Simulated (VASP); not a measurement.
A run of VASP 6.6.1 is set up as follows.

Contents of INCAR:

```
SYSTEM = SiGe3
ALGO = Normal
EDIFF = 1E-6
ENCUT = 520
GGA = PS
ISIF = 2
ISMEAR = -1
LASPH = .TRUE.
LCHARG = .TRUE.
LELF = .TRUE.
LREAL = Auto
LVHAR = .TRUE.
LWAVE = .FALSE.
NBANDS = 106
NELM = 80
PREC = Accurate
SIGMA = 0.052
```

Contents of KPOINTS:

```
k-points
0
G
  2 2 2
  0 0 0
```

POSCAR

```
SiGe3
1.0
    7.9398154072      0.0000000000      0.0000000000
    0.0000000000      7.9398154072      0.0000000000
    0.0000000000      0.0000000000      5.5939547077
Si Ge
4 12
Direct
   -0.0129406031     -0.0146926590     -0.0264474791
    0.0025241141      0.4833713132     -0.0017685163
    0.4859638168     -0.0002585702      0.0179472315
    0.4997176630      0.4946965135     -0.0153074175
    0.0085674536      0.2380056592      0.2587895462
    0.2561915984      0.2489837482      0.5244956660
    0.2523043544     -0.0094740238      0.7538580879
   -0.0047094294      0.7391544638      0.2230241511
    0.2456705729      0.7515500920      0.4811470848
    0.2519124057      0.5125281623      0.7481799941
    0.5055373197      0.2588485871      0.2528295408
    0.7580420566      0.2482502299      0.5220617886
    0.7195507335      0.0037354773      0.7595436899
    0.5039455951      0.7386053326      0.2318152484
    0.7596543107      0.7642651232      0.4972660927
    0.7528977304      0.5198093140      0.7568790277
```

Potentials or basis: VASP PAW PBE potentials, release 64 (Si, Ge_d).

Run with:

```bash
$ cat potpaw_PBE.64/Si/POTCAR potpaw_PBE.64/Ge_d/POTCAR > POTCAR
$ mpirun -np 1 vasp_std > vasp.out
```

Problem. Estimate the largest force.

Solution. 1.341 eV/Å.

Problem. Predict the band gap on the k mesh.

Solution. 0.02 eV (least direct gap 0.22 eV).

Problem. What does it give for the pressure?

Solution. -0.1 GPa.

Stress tensor (GPa, compression positive):
```
 0.15 -0.07 -0.31
-0.07  0.87 -0.73
-0.31 -0.73 -1.19
```

Caveat: the k points lie up to 0.56 Å⁻¹ apart; the atoms stand as in a frame of molecular dynamics; the PAW data sets were made with another functional, which shifts forces and pressure a little. A k mesh can miss the band edges.

Time and hardware: the PBEsol single point behind this (16 atoms in its input) took 6.2 min (wall time) on one MPI rank of Intel Xeon Platinum 8488C (Sapphire Rapids). The host was shared with other jobs, which can slow a run.
